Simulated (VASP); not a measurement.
# YbSe2 (Fm-3m) in VASP: notebook, part 2 of 2

VASP 6.6.1.

### Step 4. Single point, PBE, collinear spin, ferromagnetic start

This run uses another cell than the first one, of 25.98 Å³/atom.

INCAR

```
SYSTEM = YbSe2
PREC = Accurate ; ENCUT = 520
EDIFF = 1E-7 ; ISMEAR = 0
SIGMA = 0.05 ; LREAL = .FALSE.
LASPH = .TRUE. ; NELM = 150
ALGO = Normal ; ISIF = 2
LWAVE = .FALSE. ; LCHARG = .FALSE.
ISPIN = 2 ; MAGMOM = 1 0 0
LORBIT = 11 ; LMAXMIX = 6
GGA = PE ; NBANDS = 29
```

KPOINTS

```
regular mesh
0
G
  10 10 10
  0 0 0
```

POSCAR

```
YbSe2
1.0
    0.0000000000      3.3905333344      3.3905333344
    3.3905333344      0.0000000000      3.3905333344
    3.3905333344      3.3905333344      0.0000000000
Yb Se
1 2
Direct
    0.0000000000      0.0000000000      0.0000000000
    0.2500000000      0.2500000000      0.2500000000
    0.7500000000      0.7500000000      0.7500000000
```

Potentials or basis: VASP PAW PBE potentials, release 64 (Yb, Se).

Command:

```bash
$ cat potpaw_PBE.64/Yb/POTCAR potpaw_PBE.64/Se/POTCAR > POTCAR
$ mpirun -np 1 vasp_std > vasp.out
```

OUTCAR:

```text
SYSTEM = YbSe2
   PREC = Accurate
   ENCUT = 520
   EDIFF = 1E-7
   ISMEAR = 0
   LREAL = .FALSE.
   LASPH = .TRUE.
   NELM = 150
   ISIF = 2
   ISPIN = 2
   LORBIT = 11
   GGA = PE

 ion  position               nearest neighbor table
   1  0.000  0.000  0.000-   3 2.94   3 2.94   3 2.94   2 2.94   2 2.94   2 2.94   3 2.94   2 2.94

   2  0.250  0.250  0.250-   1 2.94   1 2.94   1 2.94   1 2.94
   3  0.750  0.750  0.750-   1 2.94   1 2.94   1 2.94   1 2.94

  LATTYP: Found a face centered cubic cell.
 ALAT       =     6.7810666688

  Lattice vectors:

 A1 = (   0.0000000000,   3.3905333344,   3.3905333344)
 A2 = (   3.3905333344,   0.0000000000,   3.3905333344)
 A3 = (   3.3905333344,   3.3905333344,   0.0000000000)

Analysis of symmetry for initial positions (statically):
=====================================================================
[... 1739 lines left out ...]
 [... further k-points ...]

------------------------ aborting loop because EDIFF is reached ----------------------------------------

  FORCE on cell =-STRESS in cart. coord.  units (eV):
  Direction    XX          YY          ZZ          XY          YZ          ZX
  --------------------------------------------------------------------------------------
  -------------------------------------------------------------------------------------
  Total        0.3859704      0.3859704      0.3859704      0.0000000     -0.0000000     -0.0000000
  in kB        7.9328734      7.9328734      7.9328734      0.0000000     -0.0000000     -0.0000000
  external PRESSURE =       7.9328734 kB  Pullay stress =       0.0000000 kB

 VOLUME and BASIS-vectors are now :
 -----------------------------------------------------------------------------
  energy-cutoff  :      520.00
  volume of cell :       77.95
      direct lattice vectors                 reciprocal lattice vectors
     0.000000000  3.390533334  3.390533334    -0.147469425  0.147469425  0.147469425
     3.390533334  0.000000000  3.390533334     0.147469425 -0.147469425  0.147469425
     3.390533334  3.390533334  0.000000000     0.147469425  0.147469425 -0.147469425

 POSITION                                       TOTAL-FORCE (eV/Angst)
 -----------------------------------------------------------------------------------
      0.00000      0.00000      0.00000         0.000000     -0.000000      0.000000
      1.69527      1.69527      1.69527        -0.000000     -0.000000     -0.000000
      5.08580      5.08580      5.08580         0.000000      0.000000      0.000000
 -----------------------------------------------------------------------------------
    total drift:                               -0.000000      0.000000      0.000000

  FREE ENERGIE OF THE ION-ELECTRON SYSTEM (eV)
  ---------------------------------------------------
  free  energy   TOTEN  =       -13.8205510220 eV

  energy  without entropy=      -13.8124427340  energy(sigma->0) =      -13.81649688

 total charge

# of ion       s       p       d       f       tot
--------------------------------------------------
    1        2.129   6.030   0.424  13.453  22.036
    2        1.474   2.320   0.020   0.000   3.814
    3        1.474   2.320   0.020   0.000   3.814
--------------------------------------------------
tot          5.077  10.670   0.464  13.453  29.664

 magnetization (x)

# of ion       s       p       d       f       tot
--------------------------------------------------
    1       -0.000   0.000  -0.000  -0.002  -0.003
    2       -0.000  -0.000  -0.000   0.000  -0.001
    3       -0.000  -0.000  -0.000   0.000  -0.001
--------------------------------------------------
tot         -0.000  -0.001  -0.000  -0.002  -0.004
```

OSZICAR:

```text
N       E                     dE             d eps       ncg     rms          rms(c)
DAV:   1     0.249220602087E+03    0.24922E+03   -0.12618E+04  8203   0.741E+03
DAV:   2     0.239342541405E+02   -0.22529E+03   -0.21251E+03  8117   0.961E+02
DAV:   3    -0.992102403854E+01   -0.33855E+02   -0.32688E+02  8170   0.147E+02
[... 36 lines left out ...]
DAV:  40    -0.138205500645E+02   -0.74360E-06   -0.18360E-06  6545   0.719E-02    0.101E-02
DAV:  41    -0.138205504994E+02   -0.43487E-06   -0.14538E-06  6840   0.588E-02    0.649E-03
DAV:  42    -0.138205507565E+02   -0.25711E-06   -0.10707E-06  6627   0.513E-02    0.424E-03
DAV:  43    -0.138205509637E+02   -0.20720E-06   -0.82351E-07  6582   0.383E-02    0.282E-03
DAV:  44    -0.138205510220E+02   -0.58350E-07   -0.22671E-07  4709   0.142E-02
   1 F= -.13820551E+02 E0= -.13816497E+02  d E =-.810829E-02  mag=    -0.0029
```

It took 14 min on 1 thread of Oxide Virtual Turin-like, shared host; peak memory 0.34 GiB.

Results:

```
Free energy                                           : -13.8206 eV
Pressure                                              : 0.8 GPa
Band gap on the k mesh                                : zero (filled and empty bands overlap)
Net moment                                            : 0.00 μB per cell
Valence electrons inside the program's atomic spheres : Yb 22.04; Se 3.81
```

Caveat: spin-orbit coupling is left out, which moves the levels of the heavy elements.

### Step 5. Single point, PBE, collinear spin

INCAR

```
PREC = Accurate ; ENCUT = 520
EDIFF = 1E-7 ; ISMEAR = 0
SIGMA = 0.05 ; LREAL = F
LASPH = T ; NELM = 150
ALGO = Normal ; ISIF = 2
LWAVE = F ; LCHARG = T
ISPIN = 2 ; MAGMOM = 0.05 0 0
LORBIT = 11 ; LMAXMIX = 6
GGA = PE ; LELF = T
LVHAR = T ; NBANDS = 29
```

KPOINTS

```
Automatic mesh
0
Gamma
  10 10 10
```

POSCAR

```
YbSe2
1.0
    0.0000000000      3.4085997213      3.4085997213
    3.4085997213      0.0000000000      3.4085997213
    3.4085997213      3.4085997213      0.0000000000
Yb Se
1 2
Direct
    0.0000000000      0.0000000000      0.0000000000
    0.2500000000      0.2500000000      0.2500000000
    0.7500000000      0.7500000000      0.7500000000
```

Potentials or basis: VASP PAW PBE potentials, release 64 (Yb, Se).

Command:

```bash
$ cat potpaw_PBE.64/Yb/POTCAR potpaw_PBE.64/Se/POTCAR > POTCAR
$ mpirun -np 1 vasp_std > vasp.out
```

OUTCAR:

```text
PREC = Accurate
   ENCUT = 520
   EDIFF = 1E-7
   ISMEAR = 0
   LREAL = F
   LASPH = T
   NELM = 150
   ISIF = 2
   ISPIN = 2
   LORBIT = 11
   GGA = PE

 ion  position               nearest neighbor table
   1  0.000  0.000  0.000-   3 2.95   3 2.95   3 2.95   2 2.95   3 2.95   2 2.95   2 2.95   2 2.95

   2  0.250  0.250  0.250-   1 2.95   1 2.95   1 2.95   1 2.95
   3  0.750  0.750  0.750-   1 2.95   1 2.95   1 2.95   1 2.95

  LATTYP: Found a face centered cubic cell.
 ALAT       =     6.8171994426

  Lattice vectors:

 A1 = (   0.0000000000,   3.4085997213,   3.4085997213)
 A2 = (   3.4085997213,   0.0000000000,   3.4085997213)
 A3 = (   3.4085997213,   3.4085997213,   0.0000000000)

Analysis of symmetry for initial positions (statically):
=====================================================================
 Subroutine PRICEL returns:
 Original cell was already a primitive cell.

 Routine SETGRP: Setting up the symmetry group for a
 face centered cubic supercell.

 Subroutine GETGRP returns: Found 48 space group operations
 (whereof 48 operations were pure point group operations)
 out of a pool of 48 trial point group operations.

The static configuration has the point symmetry O_h .

Analysis of symmetry for dynamics (positions and initial velocities):
=====================================================================
 Subroutine PRICEL returns:
 Original cell was already a primitive cell.

 Routine SETGRP: Setting up the symmetry group for a
 face centered cubic supercell.

 Subroutine GETGRP returns: Found 48 space group operations
 (whereof 48 operations were pure point group operations)
 out of a pool of 48 trial point group operations.

The dynamic configuration has the point symmetry O_h .

Analysis of structural, dynamic, and magnetic symmetry:
=====================================================================
 Subroutine PRICEL returns:
[... 158 lines left out ...]

  energy without entropy =      -13.81602807  energy(sigma->0) =      -13.82013666

 E-fermi :   2.1704     XC(G=0):  -9.5706

 val. band max:        2.1637468301   @ k =   0.4000   0.3000   0.0000
 cond. band min:       2.1724252511   @ k =  -0.4000   0.4000   0.2000
 fundamental gap:      0.0086784210
 Fermi energy:         2.1703985190

 spin component 1

 k-point     1 :       0.0000    0.0000    0.0000
  band No.  band energies     occupation
      1     -49.0776      1.00000
      2     -21.2900      1.00000
      3     -21.2900      1.00000
      4     -21.2900      1.00000
      5     -10.9332      1.00000
      6      -8.7171      1.00000
[... 757 lines left out ...]
     28      12.6276      0.00000
     29      13.2895      0.00000

 [... further k-points ...]

 spin component 2

 k-point     1 :       0.0000    0.0000    0.0000
  band No.  band energies     occupation
      1     -49.0777      1.00000
      2     -21.2900      1.00000
      3     -21.2900      1.00000
      4     -21.2900      1.00000
      5     -10.9331      1.00000
      6      -8.7171      1.00000
[... 757 lines left out ...]
     28      12.6276      0.00000
     29      13.2916      0.00000

 [... further k-points ...]

------------------------ aborting loop because EDIFF is reached ----------------------------------------

  FORCE on cell =-STRESS in cart. coord.  units (eV):
  Direction    XX          YY          ZZ          XY          YZ          ZX
  --------------------------------------------------------------------------------------
  -------------------------------------------------------------------------------------
  Total        0.0382083      0.0382083      0.0382083      0.0000000      0.0000000     -0.0000000
  in kB        0.7728761      0.7728761      0.7728761      0.0000000      0.0000000     -0.0000000
  external PRESSURE =       0.7728761 kB  Pullay stress =       0.0000000 kB

 VOLUME and BASIS-vectors are now :
 -----------------------------------------------------------------------------
  energy-cutoff  :      520.00
  volume of cell :       79.21
      direct lattice vectors                 reciprocal lattice vectors
     0.000000000  3.408599721  3.408599721    -0.146687802  0.146687802  0.146687802
     3.408599721  0.000000000  3.408599721     0.146687802 -0.146687802  0.146687802
     3.408599721  3.408599721  0.000000000     0.146687802  0.146687802 -0.146687802

 POSITION                                       TOTAL-FORCE (eV/Angst)
 -----------------------------------------------------------------------------------
      0.00000      0.00000      0.00000        -0.000000      0.000000     -0.000000
      1.70430      1.70430      1.70430        -0.000000     -0.000000     -0.000000
      5.11290      5.11290      5.11290         0.000000      0.000000      0.000000
 -----------------------------------------------------------------------------------
    total drift:                               -0.000000      0.000000      0.000000

  FREE ENERGIE OF THE ION-ELECTRON SYSTEM (eV)
  ---------------------------------------------------
  free  energy   TOTEN  =       -13.8242452616 eV

  energy  without entropy=      -13.8160280672  energy(sigma->0) =      -13.82013666

 total charge

# of ion       s       p       d       f       tot
--------------------------------------------------
    1        2.127   6.025   0.411  13.456  22.019
    2        1.474   2.314   0.019   0.000   3.807
    3        1.474   2.314   0.019   0.000   3.807
--------------------------------------------------
tot          5.075  10.653   0.449  13.456  29.633

 magnetization (x)

# of ion       s       p       d       f       tot
--------------------------------------------------
    1        0.000   0.000  -0.000  -0.000  -0.000
    2        0.000   0.000  -0.000   0.000   0.000
    3        0.000   0.000  -0.000   0.000   0.000
--------------------------------------------------
tot          0.000   0.000  -0.000  -0.000  -0.000
```

OSZICAR:

```text
N       E                     dE             d eps       ncg     rms          rms(c)
DAV:   1     0.252996342134E+03    0.25300E+03   -0.12589E+04  8229   0.734E+03
DAV:   2     0.240782017287E+02   -0.22892E+03   -0.21563E+03  8249   0.971E+02
DAV:   3    -0.100436392657E+02   -0.34122E+02   -0.33126E+02  8317   0.149E+02
[... 39 lines left out ...]
DAV:  43    -0.138242446013E+02   -0.42915E-06   -0.15777E-06  6926   0.655E-02    0.327E-02
DAV:  44    -0.138242449279E+02   -0.32656E-06   -0.11250E-06  6421   0.526E-02    0.308E-02
DAV:  45    -0.138242450959E+02   -0.16804E-06   -0.84499E-07  6532   0.411E-02    0.245E-02
DAV:  46    -0.138242452096E+02   -0.11367E-06   -0.16221E-06  6196   0.664E-02    0.108E-02
DAV:  47    -0.138242452266E+02   -0.17048E-07   -0.12019E-06  7339   0.492E-02    0.696E-03
DAV:  48    -0.138242452616E+02   -0.35012E-07   -0.43496E-07  6970   0.722E-03
   1 F= -.13824245E+02 E0= -.13820137E+02  d E =-.821719E-02  mag=     0.0001
```

stdout:

```text
POSCAR found type information on POSCAR YbSe
 POSCAR found :  2 types and       3 ions
 scaLAPACK will be used
 LDA part: xc-table for (Slater+PW92), standard interpolation
 POSCAR, INCAR and KPOINTS ok, starting setup
 FFT: planning ... GRIDC
 FFT: planning ... GRID_SOFT
 FFT: planning ... GRID
 WAVECAR not read
 entering main loop
```

Wall time 19 min (1 thread of Oxide Virtual Turin-like, shared host); peak memory 0.34 GiB.

What came out:

| Item | Value |
| --- | --- |
| Free energy | -13.8242 eV |
| Pressure | 0.1 GPa |
| Band gap on the k mesh | zero (filled and empty bands overlap) |
| Net moment | 0.00 μB per cell |
| Valence electrons inside the program's atomic spheres | Yb 22.02; Se 3.81 |

Caveat: spin-orbit coupling is left out, which moves the levels of the heavy elements. With open d or f shells a metallic result of PBE can be an artefact of self-interaction; +U or a hybrid may open a gap.

### Step 6. Single point, revPBE, collinear spin, ferromagnetic start

INCAR

```
SYSTEM = YbSe2
PREC = Accurate
ENCUT = 520
EDIFF = 1E-7
ISMEAR = 0
SIGMA = 0.05
LREAL = .FALSE.
LASPH = .TRUE.
NELM = 150
ALGO = Normal
ISIF = 2
LWAVE = .FALSE.
LCHARG = .FALSE.
ISPIN = 2
MAGMOM = 1 0 0
LORBIT = 11
LMAXMIX = 6
GGA = RE
NBANDS = 29
```

KPOINTS

```
regular mesh
0
G
  10 10 10
  0 0 0
```

POSCAR is that of step 5.

Potentials or basis: VASP PAW PBE potentials, release 64 (Yb, Se).

Command:

```bash
$ cat potpaw_PBE.64/Yb/POTCAR potpaw_PBE.64/Se/POTCAR > POTCAR
$ mpirun -np 1 vasp_std > vasp.out
```

Run time: 19 min. Hardware: 1 thread of Oxide Virtual Turin-like, shared host; peak memory 0.34 GiB.

It converged, with:

| Item | Value |
| --- | --- |
| Free energy | -12.9109 eV |
| Pressure | 1.6 GPa |
| Band gap on the k mesh | zero (filled and empty bands overlap) |
| Net moment | -0.01 μB per cell |
| Valence electrons inside the program's atomic spheres | Yb 22.06; Se 3.81 |

Levels at points of the mesh, in eV from the Fermi level:
Spin up:
| k point | band 14 | band 15 | band 16 | band 17 | band 18 | band 19 | band 20 | band 21 | band 22 | band 23 |
| --- | --- | --- | --- | --- | --- | --- | --- | --- | --- | --- |
| (0.00, 0.00, 0.00) | -0.42 | -0.42 | -0.41 | 0.44 | 0.44 | 0.44 | 3.44 | 3.44 | 4.36 | 6.10 |
| (0.50, 0.00, 0.00) | -0.42 | -0.41 | -0.41 | -0.28 | -0.26 | -0.26 | 4.19 | 4.19 | 5.51 | 7.08 |
| (0.50, 0.50, 0.00) | -0.38 | -0.37 | -0.37 | -0.08 | -0.08 | 1.33 | 2.50 | 5.04 | 5.43 | 6.26 |
Spin down:
```tsv
k point	band 15	band 16	band 17	band 18	band 19	band 20	band 21	band 22
(0.00, 0.00, 0.00)	-0.42	-0.41	0.43	0.43	0.43	3.44	3.44	4.36
(0.50, 0.00, 0.00)	-0.41	-0.41	-0.29	-0.26	-0.26	4.19	4.19	5.51
(0.50, 0.50, 0.00)	-0.37	-0.37	-0.08	-0.08	1.33	2.50	5.04	5.43
```

Caveat: the PAW data sets were made with another functional, which shifts forces and pressure a little; spin-orbit coupling is left out, which moves the levels of the heavy elements. With open d or f shells a metallic result of revPBE can be an artefact of self-interaction; +U or a hybrid may open a gap.

### Step 7. Summary

```csv
level,spin,cell,gap on the mesh (eV),pressure (GPa),moment (μB)
LDA,collinear,"a = 4.820 Å, angles 60.0°, 3 atoms",none,-4.8,0.00
PBE,collinear,"a = 4.852 Å, angles 60.0°, 3 atoms",none,-0.9,0.05
PBE,"collinear, ferromagnetic start","a = 4.795 Å, angles 60.0°, 3 atoms",none,0.8,0.00
PBE,collinear,"a = 4.820 Å, angles 60.0°, 3 atoms",none,0.1,0.00
revPBE,"collinear, ferromagnetic start","a = 4.820 Å, angles 60.0°, 3 atoms",none,1.6,0.01
```

Alike in all rows: task single point; potentials or basis VASP PAW PBE potentials, release 64 (Yb, Se); k mesh 10 × 10 × 10; cutoff (eV) 520; smearing gaussian 0.05 eV.

The pressure there spans -4.8 GPa (LDA) to 1.6 GPa (revPBE); a positive pressure means that this level wants a larger cell, a negative one a smaller.

Caveats: spin-orbit coupling is left out, which moves the levels of the heavy elements; the PAW data sets were made with another functional, which shifts forces and pressure a little (at least some runs); the cell stands under tension (at least some runs).

Total energies depend on the potentials used, so only differences within one code and one set of settings carry meaning.
